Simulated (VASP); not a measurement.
# KF (Fm-3m) in VASP: relaxation of cell and atoms with LDA

Aim: the relaxation of cell and atoms of KF with LDA.

Program: VASP 6.6.1. These are calculated values, not measurements. Logs are shortened: lines on timing, memory, paths and dates and some standing lists are left out, and cuts for length are marked.

## (1) The cell of the first run

The structure is cubic, space group Fm-3m (No. 225). The conventional cell has a = 5.344 Å, b = 5.344 Å, c = 5.344 Å, α = 90.00°, β = 90.00°, γ = 90.00°. Within 3.5 Å of K (site symmetry m-3m) lie 6 F at 2.67 Å. Within 3.5 Å of F (site symmetry m-3m) lie 6 K at 2.67 Å.

## (2) Relaxation of cell and atoms, LDA

INCAR

```
ALGO = Normal
EDIFF = 1E-7
EDIFFG = -0.03
ENCUT = 600
GGA = CA
GGA_COMPAT = False
IBRION = 2
ISIF = 3
ISMEAR = 0
LASPH = True
LCHARG = False
LREAL = False
LWAVE = False
NELM = 120
NELMIN = 4
NSW = 80
PREC = Accurate
SIGMA = 0.01
```

KPOINTS

```
k-points
0
Gamma
  6 6 6
```

POSCAR

```
KF
1.0
    0.0000000000      2.6718500000      2.6718500000
    2.6718500000      0.0000000000      2.6718500000
    2.6718500000      2.6718500000      0.0000000000
K F
1 1
Direct
    0.0000000000      0.0000000000      0.0000000000
    0.5000000000      0.5000000000      0.5000000000
```

Potentials or basis: VASP PAW LDA potentials, release 64 (K_sv, F).

Command:

```sh
cat potpaw_LDA.64/K_sv/POTCAR potpaw_LDA.64/F/POTCAR > POTCAR
mpirun -np 1 vasp_std > vasp.out
```

OUTCAR:

```text
EDIFF = 1E-7
   EDIFFG = -0.03
   ENCUT = 600
   GGA = CA
   IBRION = 2
   ISIF = 3
   ISMEAR = 0
   LASPH = True
   LREAL = False
   NELM = 120
   NELMIN = 4
   NSW = 80
   PREC = Accurate

 ion  position               nearest neighbor table
   1  0.000  0.000  0.000-   2 2.67   2 2.67   2 2.67   2 2.67   2 2.67   2 2.67
   2  0.500  0.500  0.500-   1 2.67   1 2.67   1 2.67   1 2.67   1 2.67   1 2.67

  LATTYP: Found a face centered cubic cell.
 ALAT       =     5.3437000000

  Lattice vectors:

 A1 = (   0.0000000000,   2.6718500000,   2.6718500000)
 A2 = (   2.6718500000,   0.0000000000,   2.6718500000)
 A3 = (   2.6718500000,   2.6718500000,   0.0000000000)

Analysis of symmetry for initial positions (statically):
=====================================================================
 Subroutine PRICEL returns:
 Original cell was already a primitive cell.

 Routine SETGRP: Setting up the symmetry group for a
 face centered cubic supercell.

 Subroutine GETGRP returns: Found 48 space group operations
 (whereof 48 operations were pure point group operations)
 out of a pool of 48 trial point group operations.

The static configuration has the point symmetry O_h .

Analysis of symmetry for dynamics (positions and initial velocities):
=====================================================================
 Subroutine PRICEL returns:
 Original cell was already a primitive cell.

 Routine SETGRP: Setting up the symmetry group for a
 face centered cubic supercell.

 Subroutine GETGRP returns: Found 48 space group operations
 (whereof 48 operations were pure point group operations)
 out of a pool of 48 trial point group operations.

The dynamic configuration has the point symmetry O_h .

 Subroutine INISYM returns: Found 48 space group operations
 (whereof 48 operations are pure point group operations),
 and found     1 'primitive' translations

----------------------------------------------------------------------------------------

                                     Primitive cell

  volume of cell :      38.1475

  direct lattice vectors                    reciprocal lattice vectors
     0.000000000  2.671850000  2.671850000    -0.187136254  0.187136254  0.187136254
     2.671850000  0.000000000  2.671850000     0.187136254 -0.187136254  0.187136254
     2.671850000  2.671850000  0.000000000     0.187136254  0.187136254 -0.187136254

  length of vectors
     3.778566507  3.778566507  3.778566507     0.324129500  0.324129500  0.324129500

  position of ions in fractional coordinates (direct lattice)
     0.000000000  0.000000000  0.000000000
     0.500000000  0.500000000  0.500000000
[... 64 lines left out ...]
   LSORBIT =      F    spin-orbit coupling
   LASPH  =      T    aspherical Exc in radial PAW
   ENCUT  =  600.0 eV  44.10 Ry    6.64 a.u.   7.55  7.55  7.55*2*pi/ulx,y,z
   NELM   =    120;   NELMIN=  4; NELMDL= -5     # of ELM steps
   EDIFF  = 0.1E-06   stopping-criterion for ELM
   LREAL  =      F    real-space projection
   EDIFFG = -.3E-01   stopping-criterion for IOM
   NSW    =     80    number of steps for IOM
   IBRION =      2    ionic relax: 0-MD 1-quasi-New 2-CG
   NFREE  =      1    steps in history (QN), initial steepest desc. (CG)
   ISIF   =      3    stress and relaxation
   ISYM   =      2    0-nonsym 1-usesym 2-fastsym
   POTIM  = 0.5000    time-step for ionic-motion
   TEBEG  =    0.0;   TEEND  =   0.0 temperature during run
   PSTRESS=    0.0 pullay stress
   NELECT =      16.0000    total number of electrons
   NUPDOWN=      -1.0000    fix difference up-down
   EMIN   =  10.00;   EMAX   =-10.00  energy-range for DOS
   EFERMI =   0.00;   METHOD = LEGACY
   ISMEAR =     0;   SIGMA  =   0.01  broadening in eV -4-tet -1-fermi 0-gaus
   EFERMI_NEDOS =   21; number of points for ismear=-14 and -15
   IALGO  =     38    algorithm
   IMIX   =      4    mixing-type and parameters
     AMIX     =   0.40;   BMIX     =  1.00
     AMIX_MAG =   1.60;   BMIX_MAG =  1.00
  volume/ion in A,a.u.               =      19.07       128.72
  Fermi-wavevector in a.u.,A,eV,Ry     =   1.225442  2.315750 20.431978  1.501708
  Thomas-Fermi vector in A             =   2.360480
   LORBIT       =      0    0 simple, 1 ext, 2 COOP (PROOUT), +10 PAW based schemes
   GGA     = CA    functional components
   LHFCALC =     F    Hartree Fock is set to
   AEXX    =    0.0000 exact exchange contribution
   IVDW    =     0    specifies the selected vdW correction
   LEPSILON=     F    determine dielectric tensor
   LRPA    =     F    only Hartree local field effects (RPA)
 conjugate gradient relaxation of ions
 non-spin polarized calculation
 Gauss-broadening in eV      SIGMA  =   0.01
  energy-cutoff  :      600.00
  volume of cell :       38.15
 maximum number of plane-waves:      1303
   NGX = 15   NGY = 15   NGZ = 15

--------------------------------------- Ionic step        1  -------------------------------------------

 number of electron      15.9999997 magnetization

 Free energy of the ion-electron system (eV)
  ---------------------------------------------------
  ext. energy  EPLUGINS =         0.00000000
  ---------------------------------------------------
  free energy    TOTEN  =        -9.03607250 eV

  energy without entropy =       -9.03607250  energy(sigma->0) =       -9.03607250

------------------------ aborting loop because EDIFF is reached ----------------------------------------

  FORCE on cell =-STRESS in cart. coord.  units (eV):
  Direction    XX          YY          ZZ          XY          YZ          ZX
  --------------------------------------------------------------------------------------
  -------------------------------------------------------------------------------------
  Total       -0.8189146     -0.8189146     -0.8189146      0.0000000     -0.0000000      0.0000000
  in kB      -34.3940227    -34.3940227    -34.3940227      0.0000000     -0.0000000      0.0000000
  external PRESSURE =     -34.3940227 kB  Pullay stress =       0.0000000 kB
[... 59 lines left out ...]
--------------------------------------- Ionic step        3  -------------------------------------------

 number of electron      16.0000003 magnetization

 Free energy of the ion-electron system (eV)
  ---------------------------------------------------
  ext. energy  EPLUGINS =         0.00000000
  ---------------------------------------------------
  free energy    TOTEN  =        -9.07963363 eV

  energy without entropy =       -9.07963363  energy(sigma->0) =       -9.07963363

 E-fermi :  -2.9029     XC(G=0):  -9.5861

 val. band max:       -2.9469586516   @ k =   0.0000   0.0000   0.0000
 cond. band min:       3.3712168078   @ k =   0.0000   0.0000   0.0000
 fundamental gap:      6.3181754594
 Fermi energy:        -2.9029104962

 k-point     1 :       0.0000    0.0000    0.0000
  band No.  band energies     occupation
      1     -28.3374      2.00000
      2     -21.2130      2.00000
      3     -11.7180      2.00000
      4     -11.7180      2.00000
      5     -11.7180      2.00000
      6      -2.9470      2.00000
      7      -2.9470      2.00000
      8      -2.9470      2.00000
      9       3.3712      0.00000
     10       7.8199      0.00000
     11       7.8199      0.00000
     12       7.8199      0.00000
[... 252 lines left out ...]
  FREE ENERGIE OF THE ION-ELECTRON SYSTEM (eV)
  ---------------------------------------------------
  free  energy   TOTEN  =        -9.0796336262 eV

  energy  without entropy=       -9.0796336262  energy(sigma->0) =       -9.07963363

 reached required accuracy - stopping structural energy minimisation
```

OSZICAR:

```text
N       E                     dE             d eps       ncg     rms          rms(c)
DAV:   1     0.134549832024E+03    0.13455E+03   -0.90918E+03   384   0.145E+03
DAV:   2    -0.387967515551E+01   -0.13843E+03   -0.12438E+03   484   0.365E+02
DAV:   3    -0.100473905505E+02   -0.61677E+01   -0.61335E+01   488   0.733E+01
[... 26 lines left out ...]
DAV:   4    -0.907911657605E+01    0.35452E-02   -0.13840E-02   668   0.105E+00    0.492E-01
DAV:   5    -0.907960157654E+01   -0.48500E-03   -0.11968E-03   596   0.326E-01    0.377E-02
DAV:   6    -0.907962539625E+01   -0.23820E-04   -0.33940E-04   700   0.176E-01    0.313E-02
DAV:   7    -0.907963362976E+01   -0.82335E-05   -0.15016E-05   476   0.412E-02    0.191E-03
DAV:   8    -0.907963362615E+01    0.36084E-08   -0.47158E-07   448   0.770E-03
   3 F= -.90796336E+01 E0= -.90796336E+01  d E =-.435611E-01
```

CONTCAR:

```text
KF
   1.00000000000000
     0.0000000000000000    2.5861558869584882    2.5861558869584882
     2.5861558869584882   -0.0000000000000000    2.5861558869584882
     2.5861558869584882    2.5861558869584882    0.0000000000000000
  K               F
     1     1
Direct
     0.0000000000000000    0.0000000000000000    0.0000000000000000
     0.5000000000000000    0.5000000000000000    0.5000000000000000

  0.00000000E+00  0.00000000E+00  0.00000000E+00
  0.00000000E+00  0.00000000E+00  0.00000000E+00
```

Run time: 19 s. Hardware: 1 thread of Intel Xeon 8481C, shared host; peak memory 0.16 GiB.

Results:

```yaml
Free_energy: -9.0796 eV
Relaxed_volume: 17.30 Å³/atom
Relaxed_cell: a = 3.657 Å, b = 3.657 Å, c = 3.657 Å, α = 60.00°, β = 60.00°, γ = 60.00°
Space_group_after_relaxing_to_0.1_Å: Fm-3m (No. 225)
Energy_gained_by_relaxing: 21.8 meV/atom
Ionic_steps: 3
Pressure_after_relaxing: -0.1 GPa
Band_gap_on_the_k_mesh: 6.32 eV
```

The path:
```
step  energy change (eV)  largest force (eV/Å)  pressure (GPa)  volume (Å³)
   1              0.0000                0.0000           -3.44        38.15
   2             -0.0360                0.0000           -1.64        35.93
   3             -0.0436                0.0000           -0.13        34.59
```

Final structure:
```
CELL_PARAMETERS angstrom
0.00000 2.58616 2.58616
2.58616 0.00000 2.58616
2.58616 2.58616 0.00000
ATOMIC_POSITIONS crystal
K 0.00000 0.00000 0.00000
F 0.50000 0.50000 0.50000
```

LDA usually gives volumes a few per cent too small. Zero-point motion and thermal expansion aren't in these numbers.
